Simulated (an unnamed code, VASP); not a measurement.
Al12H: VASP beside the unnamed code

Contents of INCAR:

```
PREC     = Accurate       # precision mode
ENCUT    = 520            # plane-wave cutoff, eV
EDIFF    = 1E-7           # SCF threshold, eV
ISMEAR   = 0              # smearing method
SIGMA    = 0.1            # smearing width, eV
LREAL    = F              # projectors in reciprocal space
LASPH    = T              # aspherical terms in the spheres
NELM     = 100            # most SCF steps
ALGO     = Normal         # electronic algorithm
ISIF     = 2              # what is computed and relaxed
LWAVE    = F              # write WAVECAR
LCHARG   = F              # write CHGCAR
LDIPOL   = T            
IDIPOL   = 3            
DIPOL    = 0.5 0.5 0.310
GGA      = PE             # functional
IVDW     = 12             # dispersion correction
NBANDS   = 30             # bands
```

The input KPOINTS:

```
regular mesh
0
Gamma
  6 6 1
```

The input POSCAR:

```
Al12H
1.0
    5.6314608525      0.0000000000      0.0000000000
   -2.8157304263      4.8769881587      0.0000000000
    0.0000000000      0.0000000000     21.5684292007
Al H
12 1
Direct
    0.3333333333      0.1666666667      0.1854562501
    0.3333333333      0.6666666667      0.1854562501
    0.8333333333      0.1666666667      0.1854562501
    0.8333333333      0.6666666667      0.1854562501
    0.1666666667      0.3333333333      0.2913950739
    0.1666666667      0.8333333333      0.2913950739
    0.6666666667      0.3333333333      0.2913950739
    0.6666666667      0.8333333333      0.2913950739
    0.0000000000      0.0000000000      0.3972671872
    0.0000000000      0.5000000000      0.3972671872
    0.5000000000      0.0000000000      0.3972671872
    0.5000000000      0.5000000000      0.3972671872
    0.0833333333      0.1666666667      0.5363593748
```

Input for the unnamed code:

```yaml
crystal:
  lattice:
    - [5.6314608525, 0.0, 0.0]
    - [-2.8157304263, 4.8769881587, 0.0]
    - [0.0, 0.0, 21.5684292007]
  atoms:
    - { symbol: Al, position: [0.3333333333, 0.1666666667, 0.1854562501] }
    - { symbol: Al, position: [0.3333333333, 0.6666666667, 0.1854562501] }
    - { symbol: Al, position: [0.8333333333, 0.1666666667, 0.1854562501] }
    - { symbol: Al, position: [0.8333333333, 0.6666666667, 0.1854562501] }
    - { symbol: Al, position: [0.1666666667, 0.3333333333, 0.2913950739] }
    - { symbol: Al, position: [0.1666666667, 0.8333333333, 0.2913950739] }
    - { symbol: Al, position: [0.6666666667, 0.3333333333, 0.2913950739] }
    - { symbol: Al, position: [0.6666666667, 0.8333333333, 0.2913950739] }
    - { symbol: Al, position: [0.0, 0.0, 0.3972671872] }
    - { symbol: Al, position: [0.0, 0.5, 0.3972671872] }
    - { symbol: Al, position: [0.5, 0.0, 0.3972671872] }
    - { symbol: Al, position: [0.5, 0.5, 0.3972671872] }
    - { symbol: H, position: [0.0833333333, 0.1666666667, 0.5363593748] }
basis:
  ecutwfc: 420
kpoints:
  mp_grid: { grid: [6, 6, 1] }
hamiltonian:
  xc: pbe
  pseudopotentials: { kind: paw, paw: { folder: soft_1 } }
  dispersion: d3bj
scf:
  occupations: { method: gaussian, width: 0.1 }
output:
  forces: true
  eigenvalues: true
efield:
  axis: 3
  dipole_correction: true
  ramp_width: 0.04
```

Alike in both runs: task single point; functional PBE; dispersion D3(BJ); k mesh 6 × 6 × 1; occupations gaussian, width 0.1 eV; no spin polarisation.

```csv
,VASP,unnamed code
version,VASP 6.6.1,unnamed code
potentials or method,"VASP PAW PBE potentials, release 64 (Al, H)","scalar-relativistic, plane waves, PAW"
plane-wave cutoff (eV),520,420
valence electrons in the cell,37,37
```

|  | VASP | unnamed code | unnamed code less VASP |
| --- | --- | --- | --- |
| gap on the k mesh at the Fermi level (eV) | none | none | - |
| rms of the force components (eV/Å) | 0.224 | 0.224 | 0.0000 |

Atom by atom the forces differ by 0.000 eV/Å (rms over components). A gap of «none» marks a metal or a gap that the smearing closes.

How long it took:

|  | VASP | unnamed code |
| --- | --- | --- |
| wall time | not given | 21 s |
| run on | 1 core | 1 thread |
| processor | AMD EPYC 7R13 (Zen 3) | Intel Xeon Platinum 8259CL (Skylake/Cascade Lake) |
| launch command | `mpirun -np 1 vasp_std > vasp.out` | `dft run input.yaml --threads 1 --pin off --max-ram 3072MiB --backend cpu --events-out ev --progress --plain --runs-dir out` |

Each time is that of a single run on a shared host, so it is rough. A run may also have computed things that aren't shown. The unnamed code was a development build.
